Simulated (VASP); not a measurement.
Wanted: the native input for a VASP 6.6.1 run.

| Property | Result |
| --- | --- |
| Task | single point |
| Functional | PBE |
| Potentials or basis | VASP PAW PBE potentials, release 64 (B, As) |
| Cutoff | 420 eV |
| k mesh | 12 × 12 × 1 |
| Occupations | gaussian, width 0.03 eV |
| Spin | no spin polarisation |
| Dipole correction | yes |
| Further INCAR settings | ALGO = Normal; EDIFF = 1e-06; NBANDS = 11; NELMDL = -8 |

The structure of BAs (m.Ae) lies in POSCAR:

```
BAs
1.0
    3.3751406870      0.0000000000      0.0000000000
   -1.6875703435      2.9229575763      0.0000000000
    0.0000000000      0.0000000000     16.0000000000
B As
1 1
Direct
    0.3333333333      0.6666666667      0.5000000000
    0.6666666667      0.3333333333      0.5000000000
```

One way to write it, as run:

INCAR

```
PREC = Accurate
ENCUT = 420
EDIFF = 1E-6
ISMEAR = 0
SIGMA = 0.03
LREAL = F
LASPH = T
NELM = 120
ALGO = Normal
ISIF = 2
LWAVE = F
LCHARG = F
LDIPOL = T
IDIPOL = 3
DIPOL = 0.5 0.5 0.500
GGA = PE
NBANDS = 11
GGA_COMPAT = F
NELMDL = -8
```

KPOINTS

```
regular mesh
0
Gamma
  12 12 1
```

Potentials or basis: VASP PAW PBE potentials, release 64 (B, As).

Launch:

```sh
$ cat potpaw_PBE.64/B/POTCAR potpaw_PBE.64/As/POTCAR > POTCAR
$ mpirun -np 1 vasp_std > vasp.out
```

Results of the run:

```yaml
Band_gap_on_the_k_mesh: 0.74 eV, direct
```

Wall time 36 s on 1 thread of Intel Xeon 8259CL, on a shared host, peak memory 0.24 GiB.
